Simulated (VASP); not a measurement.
## Os: single point with PBE

The system is Os.

```
CELL_PARAMETERS angstrom
2.73410 0.00000 0.00000
-1.36705 2.36780 0.00000
0.00000 0.00000 4.31970
ATOMIC_POSITIONS crystal
Os 0.36501 0.73002 0.21528
Os 0.66667 0.33333 0.75000
```

This cell differs from its parent crystal: atom 1 (Os) moved by (+0.150, -0.150) A along y and z.

```json
{
 "Program": "VASP 6.6.1",
 "Task": "single point",
 "Functional": "PBE",
 "Potentials or basis": "VASP PAW PBE potentials, release 64 (Os)",
 "Cutoff": "600 eV",
 "k mesh": "18 × 18 × 12",
 "Occupations": "gaussian, width 0.15 eV",
 "Spin": "no spin polarisation"
}
```

```json
{
  "Pressure": "16.2 GPa",
  "Largest force": "3.177 eV/Å",
  "Band gap on the k mesh": "zero (bands 8 and 9 overlap by 3.70 eV)"
}
```

Forces on the atoms (eV/Å):
```
Os   0.000 -1.393  2.856
Os   0.000  1.393 -2.856
```

Stress tensor (GPa, compression positive):
```
 9.04  0.00  0.00
 0.00 15.85 -5.62
 0.00 -5.62 23.59
```

Levels at points of the mesh, in eV from the Fermi level:
```csv
k point,band 4,band 5,band 6,band 7,band 8,band 9,band 10,band 11,band 12,band 13
"(0.00, 0.00, 0.00)",-3.24,-3.13,-2.71,-2.38,-1.59,-0.87,0.16,1.07,2.31,8.66
"(0.50, 0.00, 0.00)",-3.76,-2.74,-2.24,-1.88,2.05,2.27,2.72,4.15,5.85,8.61
"(0.00, 0.50, 0.00)",-3.57,-3.34,-3.29,-1.99,1.76,2.49,2.81,4.77,5.25,9.70
"(0.00, 0.00, 0.50)",-3.53,-3.50,-3.38,-3.33,-2.73,0.14,0.85,1.17,1.32,12.77
"(0.50, 0.00, 0.50)",-4.99,-2.01,-0.71,-0.40,-0.10,2.22,2.38,2.90,3.99,8.27
"(0.00, 0.50, 0.50)",-4.92,-1.95,-0.51,0.08,0.37,2.04,2.48,2.53,3.28,8.98
```

Run time: 5.2 min on 1 thread of Intel Xeon 8259CL, on a shared host, peak memory 0.55 GiB.

Caveat: the cell differs from its parent crystal (atom 1 (Os) moved by (+0.150, -0.150) A along y and z); the stress differs along the axes, from 9 to 24 GPa; spin-orbit coupling is left out, which moves the levels of the heavy elements; forces of over 1 eV/Å act on the atoms, so gaps and moduli don't describe the material at rest.
